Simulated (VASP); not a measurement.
Input of a VASP 6.6.1 run:

POSCAR

```
WSe2
1.0
    3.2141833824      0.0000000000      0.0000000000
   -1.6070916912      2.7835644616      0.0000000000
    0.0000000000      0.0000000000     17.7509538231
W Se
1 2
Direct
    0.0000000000      0.0000000000      0.0000000000
    0.3333333333      0.6666666667      0.0997865200
    0.3333333333      0.6666666667      0.9002134800
```

The input INCAR.step1:

```
ALGO = Normal
EDIFF = 1E-4
ENCUT = 520
GGA = PE
ISMEAR = 0
LASPH = T
LCHARG = F
LREAL = F
LWAVE = T
NBANDS = 20
NELM = 60
PREC = Accurate
SIGMA = 0.05
```

INCAR.step2

```
ALGO = Normal
EDIFF = 1E-7
ENCUT = 520
ISIF = 2
ISMEAR = 0
ISTART = 1
LASPH = T
LCHARG = F
LMIXTAU = T
LREAL = F
LWAVE = F
METAGGA = R2SCAN
NBANDS = 20
NELM = 60
PREC = Accurate
SIGMA = 0.05
```

KPOINTS

```
k-points
0
Gamma
  12 12 2
```

Potentials or basis: VASP PAW PBE potentials, release 64 (W_sv, Se).

Command:

```sh
$ cat potpaw_PBE.64/W_sv/POTCAR potpaw_PBE.64/Se/POTCAR > POTCAR
$ cp INCAR.step1 INCAR
$ mpirun -np 1 vasp_std > vasp.out
$ cp INCAR.step2 INCAR
$ mpirun -np 1 vasp_std > vasp.out
```

Question: Estimate the band gap on the k mesh.

Answer: 1.49 eV (least direct gap 2.23 eV).

Question: What does it give for the largest force?

Answer: 1.199 eV/Å.

Forces in eV/Å, atoms in the order of the input:
```
W    0.000  0.000  0.000
Se   0.000  0.000 -1.199
Se   0.000  0.000  1.199
```

Caveat: there is no dipole correction, which matters where the two faces differ; the PAW data sets were made with another functional, which shifts forces and pressure a little; spin-orbit coupling is left out, which moves the levels of the heavy elements.

The r2SCAN single point behind this (3 atoms in its input) took 6.7 min of wall time on one MPI rank of AMD EPYC 9R45 (Zen 5). The host was shared with other jobs.
